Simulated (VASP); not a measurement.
Input of a VASP 6.6.1 run:

The input INCAR:

```
SYSTEM = HC15
ALGO     = Normal         ! electronic algorithm
EDIFF    = 1E-6           ! SCF threshold, eV
ENCUT    = 520            ! plane-wave cutoff, eV
GGA      = PS             ! functional
GGA_COMPAT= .False.      
ISIF     = 2              ! what is computed and relaxed
ISMEAR   = 1              ! smearing method
ISYM     = 0            
LASPH    = .True.         ! aspherical terms in the spheres
LCHARG   = .False.        ! write CHGCAR
LREAL    = .False.        ! projectors in reciprocal space
LWAVE    = .False.        ! write WAVECAR
NBANDS   = 44             ! bands
NELECT   = 63.0         
NELM     = 120            ! most SCF steps
PREC     = Accurate       ! precision mode
SIGMA    = 0.05           ! smearing width, eV
```

File KPOINTS:

```
Automatic mesh
0
Gamma
  1 1 1
  0.25 0.25 0.25
```

The input POSCAR:

```
HC15
1.0
    7.1076060000      0.0000000000      0.0000000000
    0.0000000000      3.5538030000      0.0000000000
    0.0000000000      0.0000000000      3.5538030000
C H
15 1
Direct
    0.0245760000      0.9783030000      0.0034650000
    0.4964610000      0.9778950000      0.0527930000
    0.1406840000      0.2764920000      0.2289330000
    0.6247160000      0.2905530000      0.2568430000
    0.2618040000      0.5115990000      0.9767780000
    0.7496830000      0.4888830000      0.9952160000
    0.3798600000      0.7422180000      0.2646400000
    0.8829830000      0.7594610000      0.2691100000
    0.2505290000      0.9853270000      0.5010480000
    0.7525570000      0.9939620000      0.5107570000
    0.3840880000      0.2696440000      0.7384560000
    0.8692440000      0.2789230000      0.7480740000
    0.9991880000      0.4663540000      0.4818340000
    0.1194420000      0.8050180000      0.7737100000
    0.6362440000      0.7828220000      0.7616770000
    0.8112870000      0.8784260000      0.8871450000
```

Potentials or basis: VASP PAW PBE potentials, release 64 (C, H).

Command:

```console
$ cat potpaw_PBE.64/C/POTCAR potpaw_PBE.64/H/POTCAR > POTCAR
$ mpirun -np 1 vasp_std > vasp.out
```

(1) Estimate the largest force.

Answers

(1) 17.290 eV/Å.

Caveat: the k points lie up to 1.77 Å⁻¹ apart; the cell carries a net charge on a neutralising background, which shifts energy and pressure; the PAW data sets were made with another functional, which shifts forces and pressure a little.

Timing: the PBEsol single point behind this (16 atoms in its input) took 30 s on one MPI rank of AMD EPYC 7R43 (Zen 3). The host was shared with other jobs.
